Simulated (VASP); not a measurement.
# Te2Pt in VASP: single point with PBE+D3(BJ)

Aim: the single point of Te2Pt with PBE+D3(BJ).

Everything below comes from runs of VASP 6.6.1. Logs are shortened: lines on timing, memory, paths and dates and some standing lists are left out, and cuts for length are marked.

## 1. The cell of the first run

The cell holds a slab with vacuum, 3 atoms: a = 3.974 Å, b = 3.974 Å, c = 27.730 Å, α = 90.00°, β = 90.00°, γ = 120.00°.

## 2. Single point, PBE+D3(BJ)

The input, INCAR:

```
SYSTEM = Te2Pt
  PREC = Accurate
  ENCUT = 400
  EDIFF = 1E-6
  ISMEAR = 0
  SIGMA = 0.04
  LREAL = .FALSE.
  LASPH = .TRUE.
  NELM = 120
  ALGO = Normal
  ISIF = 2
  LWAVE = .FALSE.
  LCHARG = .TRUE.
  LDIPOL = .TRUE.
  IDIPOL = 3
  DIPOL = 0.5 0.5 0.321
  GGA = PE
  IVDW = 12
  LELF = .TRUE.
  LVHAR = .TRUE.
  LVACPOTAV = .TRUE.
  NBANDS = 18
  GGA_COMPAT = .FALSE.
  NELMDL = -8
```

The input, KPOINTS:

```
regular mesh
0
G
  12 12 1
  0 0 0
```

The input, POSCAR:

```
Te2Pt
1.0
    3.9737939178      0.0000000000      0.0000000000
   -1.9868969589      3.4414064822      0.0000000000
    0.0000000000      0.0000000000     27.7300000000
Te Pt
2 1
Direct
    0.3333333333      0.6666666667      0.2702720225
    0.6666666667      0.3333333333      0.3715435460
    0.0000000000      0.0000000000      0.3210858917
```

Potentials or basis: VASP PAW PBE potentials, release 64 (Te, Pt).

Started as:

```sh
cat potpaw_PBE.64/Te/POTCAR potpaw_PBE.64/Pt/POTCAR > POTCAR
mpirun -np 1 vasp_std > vasp.out
```

OUTCAR:

```text
SYSTEM = Te2Pt
   PREC = Accurate
   ENCUT = 400
   EDIFF = 1E-6
   ISMEAR = 0
   LREAL = .FALSE.
   LASPH = .TRUE.
   NELM = 120
   ISIF = 2
   GGA = PE
   IVDW = 12
   NELMDL = -8
 IVDW          = 12

 ion  position               nearest neighbor table
   1  0.333  0.667  0.270-   3 2.69   3 2.69   3 2.69   2 3.63   2 3.63   2 3.63
   2  0.667  0.333  0.372-   3 2.69   3 2.69   3 2.69   1 3.63   1 3.63   1 3.63
   3  0.000  0.000  0.321-   2 2.69   2 2.69   2 2.69   1 2.69   1 2.69   1 2.69

  LATTYP: Found a hexagonal cell.
 ALAT       =     3.9737939178
 C/A-ratio  =     6.9782179382

  Lattice vectors:

 A1 = (   3.9737939178,   0.0000000000,   0.0000000000)
 A2 = (  -1.9868969589,   3.4414064822,   0.0000000000)
 A3 = (   0.0000000000,   0.0000000000,  27.7300000000)

Analysis of symmetry for initial positions (statically):
=====================================================================
 Subroutine PRICEL returns:
 Original cell was already a primitive cell.

 Routine SETGRP: Setting up the symmetry group for a
 hexagonal supercell.

 Subroutine GETGRP returns: Found  6 space group operations
 (whereof  6 operations were pure point group operations)
 out of a pool of 24 trial point group operations.

The static configuration has the point symmetry C_3v.

Analysis of symmetry for dynamics (positions and initial velocities):
=====================================================================
 Subroutine PRICEL returns:
 Original cell was already a primitive cell.

 Routine SETGRP: Setting up the symmetry group for a
 hexagonal supercell.

 Subroutine GETGRP returns: Found  6 space group operations
 (whereof  6 operations were pure point group operations)
 out of a pool of 24 trial point group operations.

The dynamic configuration has the point symmetry C_3v.

 Subroutine INISYM returns: Found  6 space group operations
 (whereof  6 operations are pure point group operations),
 and found     1 'primitive' translations

----------------------------------------------------------------------------------------

                                     Primitive cell

  volume of cell :     379.2200

  direct lattice vectors                    reciprocal lattice vectors
     3.973793918  0.000000000  0.000000000     0.251648682  0.145289434  0.000000000
    -1.986896959  3.441406482  0.000000000     0.000000000  0.290578868  0.000000000
     0.000000000  0.000000000 27.730000000     0.000000000  0.000000000  0.036062027

  length of vectors
     3.973793918  3.973793918 27.730000000     0.290578868  0.290578868  0.036062027

  position of ions in fractional coordinates (direct lattice)
     0.333333333  0.666666667  0.270272023
     0.666666667  0.333333333  0.371543546
     0.000000000  0.000000000  0.321085892

  ion indices of the primitive-cell ions
   primitive index   ion index
                 1           1
                 2           2
                 3           3

----------------------------------------------------------------------------------------

 KPOINTS: regular mesh

Automatic generation of k-mesh.
 Grid dimensions read from file:
 generate k-points for:   12   12    1

 Generating k-lattice:

  Cartesian coordinates                     Fractional coordinates (reciprocal lattice)
     0.020970723  0.012107453  0.000000000     0.083333333  0.000000000  0.000000000
     0.000000000  0.024214906  0.000000000     0.000000000  0.083333333  0.000000000
     0.000000000  0.000000000  0.036062027     0.000000000  0.000000000  1.000000000

  Length of vectors
     0.024214906  0.024214906  0.036062027

  Shift w.r.t. Gamma in fractional coordinates (k-lattice)
     0.000000000  0.000000000  0.000000000

 Subroutine IBZKPT returns following result:
 ===========================================

 Found     19 irreducible k-points:

 Following reciprocal coordinates:
            Coordinates               Weight
  0.000000  0.000000  0.000000      1.000000
  0.083333 -0.000000  0.000000      6.000000
  0.166667 -0.000000  0.000000      6.000000
  0.250000 -0.000000  0.000000      6.000000
  0.333333 -0.000000  0.000000      6.000000
  0.416667 -0.000000  0.000000      6.000000
[... 11 lines left out ...]
  0.333333  0.250000  0.000000     12.000000
  0.333333  0.333333  0.000000      2.000000
   k-points           NKPTS =     19   k-points in BZ     NKDIM =     19   number of bands    NBANDS=     18
   number of dos      NEDOS =    301   number of ions     NIONS =      3
   total plane-waves  NPLWV = 150528
   dimension x,y,z NGX =    28 NGY =   28 NGZ =  192
   dimension x,y,z NGXF=    56 NGYF=   56 NGZF=  384
   ions per type =               2   1
   NGX,Y,Z   is equivalent  to a cutoff of  11.71, 11.71, 11.51 a.u.
   NGXF,Y,Z  is equivalent  to a cutoff of  23.43, 23.43, 23.02 a.u.
 SYSTEM =  Te2Pt
   PREC   = accura    normal or accurate (medium, high low for compatibility)
   ISTART =      0    job   : 0-new  1-cont  2-samecut
   ICHARG =      2    charge: 1-file 2-atom 10-const
   ISPIN  =      1    spin polarized calculation?
   LNONCOLLINEAR =      F non collinear calculations
   LSORBIT =      F    spin-orbit coupling
   LASPH  =      T    aspherical Exc in radial PAW
   ENCUT  =  400.0 eV  29.40 Ry    5.42 a.u.   6.48  6.48 45.22*2*pi/ulx,y,z
   NELM   =    120;   NELMIN=  2; NELMDL= -8     # of ELM steps
   EDIFF  = 0.1E-05   stopping-criterion for ELM
   LREAL  =      F    real-space projection
[... 7 lines left out ...]
   TEBEG  =    0.0;   TEEND  =   0.0 temperature during run
   PSTRESS=    0.0 pullay stress
   NELECT =      22.0000    total number of electrons
   NUPDOWN=      -1.0000    fix difference up-down
   EMIN   =  10.00;   EMAX   =-10.00  energy-range for DOS
   EFERMI =   0.00;   METHOD = LEGACY
   ISMEAR =     0;   SIGMA  =   0.04  broadening in eV -4-tet -1-fermi 0-gaus
   EFERMI_NEDOS =   21; number of points for ismear=-14 and -15
   IALGO  =     38    algorithm
   IMIX   =      4    mixing-type and parameters
     AMIX     =   0.40;   BMIX     =  1.00
     AMIX_MAG =   1.60;   BMIX_MAG =  1.00
  volume/ion in A,a.u.               =     126.41       853.03
  Fermi-wavevector in a.u.,A,eV,Ry     =   0.633751  1.197616  5.464649  0.401640
  Thomas-Fermi vector in A             =   1.697513
   LORBIT       =      0    0 simple, 1 ext, 2 COOP (PROOUT), +10 PAW based schemes
   GGA     = PE    functional components
   LHFCALC =     F    Hartree Fock is set to
   AEXX    =    0.0000 exact exchange contribution
   IVDW    =    12    specifies the selected vdW correction
   LEPSILON=     F    determine dielectric tensor
   LRPA    =     F    only Hartree local field effects (RPA)
 non-spin polarized calculation
 Gauss-broadening in eV      SIGMA  =   0.04
  energy-cutoff  :      400.00
  volume of cell :      379.22
 maximum number of plane-waves:      6979
 NGX is ok and might be reduce to    28
   NGX = 13   NGY = 13   NGZ = 91

 dipolmoment           0.000000      0.000000     -0.000053 electrons x Angstroem

 number of electron      22.0000000 magnetization

 dipolmoment           0.000000      0.000000      0.000269 electrons x Angstroem

 Free energy of the ion-electron system (eV)
  ---------------------------------------------------
  ext. energy  EPLUGINS =         0.00000000
  ---------------------------------------------------
  free energy    TOTEN  =       -13.47668761 eV

  energy without entropy =      -13.47668761  energy(sigma->0) =      -13.47668761

 E-fermi :  -1.9825     XC(G=0):  -2.5799

 val. band max:       -2.1717036661   @ k =   0.0000   0.0000   0.0000
 cond. band min:      -1.4998344751   @ k =   0.2500   0.2500   0.0000
 fundamental gap:      0.6718691910
 Fermi energy:        -1.9825314569

 k-point     1 :       0.0000    0.0000    0.0000
  band No.  band energies     occupation
      1     -15.1443      2.00000
      2     -13.1702      2.00000
      3      -7.4079      2.00000
      4      -7.3319      2.00000
      5      -7.3319      2.00000
      6      -5.6063      2.00000
[... 10 lines left out ...]
     17       2.5310      0.00000
     18       3.0569      0.00000

 k-point     2 :       0.0833   -0.0000    0.0000
  band No.  band energies     occupation
      1     -15.0675      2.00000
      2     -13.1653      2.00000
      3      -7.3600      2.00000
      4      -7.3370      2.00000
      5      -7.2950      2.00000
      6      -5.6711      2.00000
[... 10 lines left out ...]
     17       2.6541      0.00000
     18       3.1399      0.00000

 k-point     3 :       0.1667   -0.0000    0.0000
  band No.  band energies     occupation
      1     -14.8441      2.00000
      2     -13.1542      2.00000
      3      -7.4024      2.00000
      4      -7.1967      2.00000
      5      -7.1484      2.00000
      6      -5.9167      2.00000
[... 10 lines left out ...]
     17       2.9283      0.00000
     18       3.2633      0.00000

 k-point     4 :       0.2500   -0.0000    0.0000
  band No.  band energies     occupation
      1     -14.4979      2.00000
      2     -13.1469      2.00000
      3      -7.4352      2.00000
      4      -7.0778      2.00000
      5      -6.9186      2.00000
      6      -6.3738      2.00000
[... 270 lines left out ...]
      4      -7.2296      2.00000
      5      -6.8457      2.00000
      6      -6.1373      2.00000
[... 10 lines left out ...]
     17       4.9043      0.00000
     18       4.9272      0.00000

 k-point    18 :       0.3333    0.2500    0.0000
  band No.  band energies     occupation
      1     -13.3251      2.00000
      2     -13.2062      2.00000
      3      -7.9912      2.00000
      4      -7.2345      2.00000
      5      -6.9695      2.00000
      6      -6.0031      2.00000
[... 10 lines left out ...]
     17       4.9387      0.00000
     18       5.2688      0.00000

 k-point    19 :       0.3333    0.3333    0.0000
  band No.  band energies     occupation
      1     -13.2319      2.00000
      2     -13.2167      2.00000
      3      -7.8750      2.00000
      4      -7.2651      2.00000
      5      -7.2575      2.00000
      6      -5.9458      2.00000
[... 10 lines left out ...]
     17       4.9556      0.00000
     18       5.3177      0.00000

------------------------ aborting loop because EDIFF is reached ----------------------------------------

 Edisp (eV)   -1.03741

 E8    (eV) :    -0.5066

  FORCE on cell =-STRESS in cart. coord.  units (eV):
  Direction    XX          YY          ZZ          XY          YZ          ZX
  --------------------------------------------------------------------------------------
  -------------------------------------------------------------------------------------
  Total      -0.01996    -0.01996     0.04339     0.00000     0.00000     0.00000
  in kB      -0.08434    -0.08434     0.18333     0.00000     0.00000     0.00000
  external pressure =        0.00 kB  Pullay stress =        0.00 kB

 VOLUME and BASIS-vectors are now :
 -----------------------------------------------------------------------------
  energy-cutoff  :      400.00
  volume of cell :      379.22
      direct lattice vectors                 reciprocal lattice vectors
     3.973793918  0.000000000  0.000000000     0.251648682  0.145289434  0.000000000
    -1.986896959  3.441406482  0.000000000     0.000000000  0.290578868  0.000000000
     0.000000000  0.000000000 27.730000000     0.000000000  0.000000000  0.036062027

 POSITION                                       TOTAL-FORCE (eV/Angst)
 -----------------------------------------------------------------------------------
     -0.00000      2.29427      7.49464        -0.000000      0.000000      0.008651
      1.98690      1.14714     10.30290         0.000000     -0.000000      0.055515
      0.00000      0.00000      8.90371         0.000000     -0.000000     -0.064166
 -----------------------------------------------------------------------------------
    total drift:                                0.000000     -0.000000      0.000328

  FREE ENERGIE OF THE ION-ELECTRON SYSTEM (eV)
  ---------------------------------------------------
  free  energy   TOTEN  =       -14.5140991886 eV

  energy  without entropy=      -14.5140991886  energy(sigma->0) =      -14.51409919

 vacuum level on the upper side and lower side of the slab         2.511         2.507
```

Run time: 7.3 min. Hardware: 1 thread of Intel Xeon 8481C, shared host; peak memory 0.41 GiB.

Results:

```
Free energy                : -14.5141 eV
Largest force              : 0.064 eV/Å
Band gap on the k mesh     : 0.67 eV (least direct gap 1.25 eV)
Dispersion energy per atom : -0.346 eV
```

Forces on the atoms (eV/Å):
```
Te   0.000  0.000  0.009
Te   0.000  0.000  0.056
Pt   0.000  0.000 -0.064
```

Caveat: spin-orbit coupling is left out, which moves the levels of the heavy elements.
